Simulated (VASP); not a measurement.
Write the native input for VASP 6.6.1 that does the following.

```
Task                   : single point
Functional             : revPBE
Potentials or basis    : VASP PAW PBE potentials, release 64 (Lu)
Cutoff                 : 520 eV
k mesh                 : 5 × 5 × 3
Occupations            : fermi-dirac, width 0.05 eV
Spin                   : no spin polarisation
Dipole correction      : no
Further INCAR settings : ALGO = Normal; EDIFF = 1e-06; NBANDS = 32
```

The structure of Lu lies in POSCAR:

```
Lu
1.0
    3.5031000000      0.0000000000      0.0000000000
   -1.7515500000      3.0337735920      0.0000000000
    0.0000000000      0.0000000000      5.5509000000
Lu
2
Direct
    0.6666666667      0.3333333333      0.7500000000
    0.3333333333      0.6666666667      0.2500000000
```

One way to write it, as run:

INCAR

```
SYSTEM = Lu
  ALGO = Normal
  EDIFF = 1E-6
  ENCUT = 520
  GGA = RE
  ISIF = 2
  ISMEAR = -1
  LASPH = .True.
  LCHARG = .False.
  LREAL = .False.
  LWAVE = .False.
  NBANDS = 32
  NELM = 60
  PREC = Accurate
  SIGMA = 0.05
```

KPOINTS

```
k-points
0
Gamma
  5 5 3
  0 0 0
```

Potentials or basis: VASP PAW PBE potentials, release 64 (Lu).

Command:

```bash
$ cat potpaw_PBE.64/Lu/POTCAR > POTCAR
$ mpirun -np 1 vasp_std > vasp.out
```

It gave:

| Item | Value |
| --- | --- |
| Pressure | 1.4 GPa |
| Band gap on the k mesh | zero (bands 25 and 26 overlap by 1.19 eV) |

Caveat: the k points lie up to 0.41 Å⁻¹ apart, too coarse for converged energies and pressures of a metal; the PAW data sets were made with another functional, which shifts forces and pressure a little; spin-orbit coupling is left out, which moves the levels of the heavy elements.

Wall time 20 s on 1 thread of Intel Xeon 8481C (shared host), peak memory 0.18 GiB.
